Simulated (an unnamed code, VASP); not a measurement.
BaS in VASP and in the unnamed code

```xyz
2
Lattice="0.0000 3.2201 3.2201 3.2201 0.0000 3.2201 3.2201 3.2201 0.0000" Properties=species:S:1:pos:R:3 pbc="T T T"
Ba    0.0000    0.0000    0.0000
S     3.2201    3.2201    3.2201
```

Change from the starting cell: volume scaled by 1.025.

Alike in both runs: task single point; functional PBE; k mesh 8 × 8 × 8; occupations fermi-dirac, width 0.02 eV; no spin polarisation.

|  | VASP | unnamed code |
| --- | --- | --- |
| version | VASP 6.6.1 | unnamed code |
| potentials or method | VASP PAW PBE potentials, release 64 (Ba_sv, S), cutoff 520 eV | all-electron LAPW, scalar-relativistic |

The unnamed code gave:

- gap on the k mesh at the Fermi level (eV): 2.24
- pressure (GPa): -0.2

Q: Which values does VASP return?

A: gap on the k mesh at the Fermi level (eV): 2.15; pressure (GPa): 0.3.

The unnamed code ran all-electron here, and VASP with PAW potentials.

Neither program's run includes spin-orbit coupling.

Run times:

|  | VASP | unnamed code |
| --- | --- | --- |
| wall time | not given | 5.6 s |
| run on | 1 core | 1 thread |
| processor | Intel Xeon Platinum 8259CL (Skylake/Cascade Lake) | Intel Xeon Platinum 8488C (Sapphire Rapids) |
| launch command | `mpirun -np 1 vasp_std > vasp.out` | `dft run input.yaml --threads 1 --pin off --max-ram 3072MiB --backend cpu --events-out ev --progress --plain --runs-dir out` |

Each run was timed once on a shared host, so it is rough. A run may also have computed things that aren't shown. The unnamed code was a development build.
